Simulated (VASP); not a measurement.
Here is a VASP 6.6.1 calculation.

Contents of INCAR:

```
PREC = Accurate
ENCUT = 520
EDIFF = 1E-6
ISMEAR = -1
SIGMA = 0.1
LREAL = F
LASPH = T
NELM = 60
ALGO = Normal
ISIF = 2
LWAVE = F
LCHARG = F
GGA = RP
NBANDS = 10
```

File KPOINTS:

```
Automatic mesh
0
Gamma
  17 17 17
```

The input POSCAR:

```
Fe
1.0
    0.0000000000      1.7378793490      1.7378793490
    1.7378793490      0.0000000000      1.7378793490
    1.7378793490      1.7378793490      0.0000000000
Fe
1
Direct
    0.0000000000      0.0000000000      0.0000000000
```

Potentials or basis: VASP PAW PBE potentials, release 64 (Fe).

The run is started by

```bash
$ cat potpaw_PBE.64/Fe/POTCAR > POTCAR
$ mpirun -np 1 vasp_std > vasp.out
```

Q: Estimate the band gap on the k mesh.

A: Zero (band 4 reaches 7.83 eV, above the bottom of band 5 at 5.92 eV).

Q: What does it give for the pressure?

A: -0.4 GPa.

Caveat: the PAW data sets were made with another functional, which shifts forces and pressure a little; the run has no spin polarisation. Spin polarisation is off, so any magnetic state and its effect on volume and gap are missing.

Run time: the RPBE single point behind this took 33 s on one MPI rank of AMD EPYC 7R13. The host was shared, so the time is rough.
